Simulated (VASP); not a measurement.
# SiO2 (P1) in VASP: further runs, part 2 of 2

VASP 6.6.1. The steps go on from the part before.

## 3. Single point, r2SCAN

File POSCAR:

```
SiO2
1.0
   -4.9545800000      4.9545800000      7.3113420000
    2.4772900000     -2.4772900000      3.6556710000
    4.9545800000      4.9545800000     -7.3113420000
Si O
8 16
Direct
    0.0092360000     -0.0052360000      0.0015600000
    0.3755790000      0.2565980000      0.2444620000
   -0.0029360000      0.0021200000      0.5009080000
    0.3752090000      0.2432500000      0.7507570000
    0.5055330000     -0.0087430000     -0.0008420000
    0.8664400000      0.2511280000      0.2430470000
    0.4950300000      0.0129940000      0.5035480000
    0.8724120000      0.2338140000      0.7463330000
    0.1858620000      0.2158500000      0.1691480000
    0.4825600000      0.6209520000      0.4222600000
    0.3855260000      0.1283340000      0.0744440000
    0.4248690000      0.0376200000      0.3250590000
    0.1814270000      0.2331890000      0.6683940000
    0.4850770000      0.6251510000      0.9242580000
    0.3881330000      0.1288150000      0.5622500000
    0.4365760000      0.0259270000      0.8243810000
    0.6807520000      0.2394610000      0.1756680000
    0.9853380000      0.6253150000      0.4171350000
    0.8843930000      0.1273320000      0.0676380000
    0.9380630000      0.0133050000      0.3265680000
    0.6867520000      0.2127870000      0.6740100000
    0.9893380000      0.6235170000      0.9211310000
    0.8917200000      0.1215870000      0.5794930000
    0.9357030000      0.0401380000      0.8249700000
```

File INCAR.step1:

```
SYSTEM = SiO2
  PREC = Accurate
  ENCUT = 660
  ISMEAR = 0
  SIGMA = 0.01
  LREAL = .FALSE.
  LASPH = .TRUE.
  NELM = 120
  NBANDS = 82
  GGA = PE
  ALGO = Normal
  EDIFF = 1E-5
  LWAVE = .TRUE.
  LCHARG = .FALSE.
  GGA_COMPAT = .FALSE.
```

File INCAR.step2:

```
SYSTEM = SiO2
  PREC = Accurate
  ENCUT = 660
  EDIFF = 1E-6
  ISMEAR = 0
  SIGMA = 0.01
  LREAL = .FALSE.
  LASPH = .TRUE.
  NELM = 120
  ALGO = Normal
  ISIF = 2
  LWAVE = .FALSE.
  LCHARG = .FALSE.
  METAGGA = R2SCAN
  LMIXTAU = .TRUE.
  NBANDS = 82
  ISTART = 1
  GGA_COMPAT = .FALSE.
```

File KPOINTS:

```
regular mesh
0
G
  1 1 1
  0 0 0
```

Potentials or basis: VASP PAW PBE potentials, release 64 (Si, O).

Run with:

```bash
cat potpaw_PBE.64/Si/POTCAR potpaw_PBE.64/O/POTCAR > POTCAR
cp INCAR.step1 INCAR
mpirun -np 1 vasp_gam > vasp.out
cp INCAR.step2 INCAR
mpirun -np 1 vasp_gam > vasp.out
```

OUTCAR:

```text
SYSTEM = SiO2
   PREC = Accurate
   ENCUT = 660
   EDIFF = 1E-6
   ISMEAR = 0
   LREAL = .FALSE.
   LASPH = .TRUE.
   NELM = 120
   ISIF = 2
   METAGGA = R2SCAN
   ISTART = 1

 ion  position               nearest neighbor table
   1  0.009  0.995  0.002-   9 1.54  22 1.58  24 1.68  19 1.68   2 3.01   8 3.07   8 3.13
   2  0.376  0.257  0.244-  11 1.55  10 1.58  12 1.62   9 1.63   1 3.01   5 3.08   7 3.10   7 3.13

   3  0.997  0.002  0.501-  23 1.57  20 1.57  13 1.60  18 1.61   8 3.04   6 3.08   4 3.10   6 3.14

   4  0.375  0.243  0.751-  16 1.57  14 1.63  13 1.68  15 1.76   7 3.02   5 3.07   5 3.07   3 3.10

   5  0.506  0.991  0.999-  14 1.57  17 1.57  16 1.64  11 1.70   6 2.97   4 3.07   4 3.07   2 3.08

   6  0.866  0.251  0.243-  17 1.62  18 1.63  19 1.66  20 1.74   5 2.97   3 3.08   3 3.14
   7  0.495  0.013  0.504-  15 1.46  21 1.62  12 1.64  10 1.69   4 3.02   8 3.10   2 3.10   2 3.13

   8  0.872  0.234  0.746-  24 1.50  23 1.60  21 1.61  22 1.67   3 3.04   1 3.07   7 3.10   1 3.13

   9  0.186  0.216  0.169-   1 1.54   2 1.63
  10  0.483  0.621  0.422-   2 1.58   7 1.69
  11  0.386  0.128  0.074-   2 1.55   5 1.70
  12  0.425  0.038  0.325-   2 1.62   7 1.64
  13  0.181  0.233  0.668-   3 1.60   4 1.68
  14  0.485  0.625  0.924-   5 1.57   4 1.63
[... 8 lines left out ...]
  23  0.892  0.122  0.579-   3 1.57   8 1.60
  24  0.936  0.040  0.825-   8 1.50   1 1.68

  LATTYP: Found a base centered monoclinic cell.
 ALAT       =    10.1267688723
 B/A-ratio  =     1.3838242622
 C/A-ratio  =     0.5000000000
 COS(beta)  =    -0.0425152056

  Lattice vectors:

 A1 = (  -2.4772900000,  -7.4318700000,  -3.6556710000)
 A2 = (   7.4318700000,   2.4772900000,  -3.6556710000)
 A3 = (   2.4772900000,  -2.4772900000,   3.6556710000)

Analysis of symmetry for initial positions (statically):
=====================================================================
 Subroutine PRICEL returns:
 Original cell was already a primitive cell.

 Routine SETGRP: Setting up the symmetry group for a
 base centered monoclinic supercell.

 Subroutine GETGRP returns: Found  1 space group operations
 (whereof  1 operations were pure point group operations)
 out of a pool of  4 trial point group operations.

The static configuration has the point symmetry C_1 .

Analysis of symmetry for dynamics (positions and initial velocities):
=====================================================================
 Subroutine PRICEL returns:
 Original cell was already a primitive cell.

 Routine SETGRP: Setting up the symmetry group for a
 base centered monoclinic supercell.

 Subroutine GETGRP returns: Found  1 space group operations
 (whereof  1 operations were pure point group operations)
 out of a pool of  4 trial point group operations.

The dynamic configuration has the point symmetry C_1 .

 Subroutine INISYM returns: Found  1 space group operations
 (whereof  1 operations are pure point group operations),
 and found     1 'primitive' translations

----------------------------------------------------------------------------------------

                                     Primitive cell

  volume of cell :     358.9556

[... 83 lines left out ...]
 ===========================================

 Found      1 irreducible k-points:

 Following reciprocal coordinates:
            Coordinates               Weight
  0.000000  0.000000  0.000000      1.000000
   k-points           NKPTS =      1   k-points in BZ     NKDIM =      1   number of bands    NBANDS=     82
   number of dos      NEDOS =    301   number of ions     NIONS =     24
   total plane-waves  NPLWV = 340200
   dimension x,y,z NGX =    90 NGY =   42 NGZ =   90
   dimension x,y,z NGXF=   180 NGYF=   84 NGZF=  180
   ions per type =               8  16
   NGX,Y,Z   is equivalent  to a cutoff of  14.77, 13.79, 14.77 a.u.
   NGXF,Y,Z  is equivalent  to a cutoff of  29.55, 27.58, 29.55 a.u.
 SYSTEM =  SiO2
   PREC   = accura    normal or accurate (medium, high low for compatibility)
   ISTART =      1    job   : 0-new  1-cont  2-samecut
   ICHARG =      0    charge: 1-file 2-atom 10-const
   ISPIN  =      1    spin polarized calculation?
   LNONCOLLINEAR =      F non collinear calculations
   LSORBIT =      F    spin-orbit coupling
   LASPH  =      T    aspherical Exc in radial PAW
   ENCUT  =  660.0 eV  48.51 Ry    6.96 a.u.  21.21 10.61 21.21*2*pi/ulx,y,z
   NELM   =    120;   NELMIN=  2; NELMDL=  0     # of ELM steps
   EDIFF  = 0.1E-05   stopping-criterion for ELM
   LREAL  =      F    real-space projection
   EDIFFG = 0.1E-04   stopping-criterion for IOM
   NSW    =      0    number of steps for IOM
   IBRION =     -1    ionic relax: 0-MD 1-quasi-New 2-CG
   NFREE  =      0    steps in history (QN), initial steepest desc. (CG)
   ISIF   =      2    stress and relaxation
   ISYM   =      2    0-nonsym 1-usesym 2-fastsym
   POTIM  = 0.5000    time-step for ionic-motion
   TEBEG  =    0.0;   TEEND  =   0.0 temperature during run
   PSTRESS=    0.0 pullay stress
   NELECT =     128.0000    total number of electrons
   NUPDOWN=      -1.0000    fix difference up-down
   EMIN   =  10.00;   EMAX   =-10.00  energy-range for DOS
   EFERMI =   0.00;   METHOD = LEGACY
   ISMEAR =     0;   SIGMA  =   0.01  broadening in eV -4-tet -1-fermi 0-gaus
   EFERMI_NEDOS =   21; number of points for ismear=-14 and -15
   IALGO  =     38    algorithm
   IMIX   =      4    mixing-type and parameters
     AMIX     =   0.40;   BMIX     =  1.00
     AMIX_MAG =   1.60;   BMIX_MAG =  1.00
  volume/ion in A,a.u.               =      14.96       100.93
  Fermi-wavevector in a.u.,A,eV,Ry     =   1.160908  2.193798 18.336680  1.347708
  Thomas-Fermi vector in A             =   2.297486
   LORBIT       =      0    0 simple, 1 ext, 2 COOP (PROOUT), +10 PAW based schemes
   METAGGA = R2SCAN    functional components
   LHFCALC =     F    Hartree Fock is set to
   AEXX    =    0.0000 exact exchange contribution
   IVDW    =     0    specifies the selected vdW correction
   LEPSILON=     F    determine dielectric tensor
   LRPA    =     F    only Hartree local field effects (RPA)
 non-spin polarized calculation
 Gauss-broadening in eV      SIGMA  =   0.01
  energy-cutoff  :      660.00
  volume of cell :      358.96
 maximum number of plane-waves:      6913
 NGX is ok and might be reduce to    90
   NGX = 43   NGY = 21   NGZ = 43

 number of electron     128.0000001 magnetization

 Free energy of the ion-electron system (eV)
  ---------------------------------------------------
  ext. energy  EPLUGINS =         0.00000000
  ---------------------------------------------------
  free energy    TOTEN  =      -234.47255066 eV

  energy without entropy =     -234.47255066  energy(sigma->0) =     -234.47255066

 E-fermi :  -0.3623     XC(G=0):  -8.5845

 val. band max:       -0.4951993978   @ k =   0.0000   0.0000   0.0000
 cond. band min:       5.5248594686   @ k =   0.0000   0.0000   0.0000
 fundamental gap:      6.0200588664
 Fermi energy:        -0.3623100772

 k-point     1 :       0.0000    0.0000    0.0000
  band No.  band energies     occupation
      1     -21.3901      2.00000
      2     -20.7313      2.00000
      3     -20.6107      2.00000
      4     -20.3459      2.00000
      5     -20.1768      2.00000
      6     -19.8765      2.00000
[... 68 lines left out ...]
     75       9.8219      0.00000
     76       9.9966      0.00000
 [bands above 76 left out]

------------------------ aborting loop because EDIFF is reached ----------------------------------------

  FORCE on cell =-STRESS in cart. coord.  units (eV):
  Direction    XX          YY          ZZ          XY          YZ          ZX
  --------------------------------------------------------------------------------------
  -------------------------------------------------------------------------------------
  Total        2.8637058      3.3481166      4.3787403     -1.0429950      1.8773194      0.9166881
  in kB       12.7819820     14.9441208     19.5442491     -4.6553468      8.3793044      4.0915834
  external PRESSURE =      15.7567840 kB  Pullay stress =       0.0000000 kB

 VOLUME and BASIS-vectors are now :
 -----------------------------------------------------------------------------
  energy-cutoff  :      660.00
  volume of cell :      358.96
      direct lattice vectors                 reciprocal lattice vectors
    -4.954580000  4.954580000  7.311342000     0.000000000  0.100916728  0.068386898
     2.477290000 -2.477290000  3.655671000     0.201833455  0.000000000  0.136773796
     4.954580000  4.954580000 -7.311342000     0.100916728  0.100916728  0.000000000

 POSITION                                       TOTAL-FORCE (eV/Angst)
 -----------------------------------------------------------------------------------
      2.42629     -2.41083      3.69265         0.582468     -3.853260     -1.582017
     -0.01396      2.43638      1.89668         1.177936      1.064860     -2.772655
     -2.45299      7.41657      3.63532        -1.273503      0.547652     -0.087886
      2.46328      4.97609     -1.85652        -0.506443     -3.399652      1.273620
      4.90134      4.99948      0.01465         2.333983     -2.892720     -1.506902
     -2.46653      4.87493      5.47588        -1.680260      2.808525      0.578965
[... 16 lines left out ...]
     -1.24575      6.98804      2.72728         0.441681     -0.856790     -0.484311
     -0.44920      8.62396      0.95634        -1.697034      4.376391     -3.339988
 -----------------------------------------------------------------------------------
    total drift:                               -0.000033      0.000299      0.000307

  FREE ENERGIE OF THE ION-ELECTRON SYSTEM (eV)
  ---------------------------------------------------
  free  energy   TOTEN  =      -234.4725506605 eV

  energy  without entropy=     -234.4725506605  energy(sigma->0) =     -234.47255066
```

It took 9.6 min on 1 thread of Intel Xeon 8259CL, shared host; peak memory 0.77 GiB.

Results:

- Free energy: -234.4726 eV
- Pressure: 1.6 GPa
- Largest force: 10.847 eV/Å

Forces on the atoms (eV/Å):
```
Si   0.582 -3.853 -1.582
Si   1.178  1.065 -2.773
Si  -1.274  0.548 -0.088
Si  -0.506 -3.400  1.274
Si   2.334 -2.893 -1.507
Si  -1.680  2.809  0.579
Si  -7.534  2.260  3.854
Si   2.623 -2.508  2.798
O    0.754  1.403  1.673
O    2.677  0.087  1.941
O   -3.290 -0.005  2.230
O   -1.148  0.207  0.378
O   -0.539  2.859  1.401
O   -0.769  0.790 -0.536
O    8.536 -0.877 -6.635
O   -0.847  0.208 -0.364
O   -0.303  1.557  0.942
O    0.299  0.734 -0.969
O    0.218  0.899 -0.770
O    0.319 -4.926  2.623
O    0.112 -0.500  0.044
O   -0.486  0.018 -0.688
O    0.442 -0.857 -0.484
O   -1.697  4.376 -3.340
```

Caveat: the k points lie up to 1.24 Å⁻¹ apart, too coarse for converged energies, forces and pressures; the PAW data sets were made with another functional, which shifts forces and pressure a little.
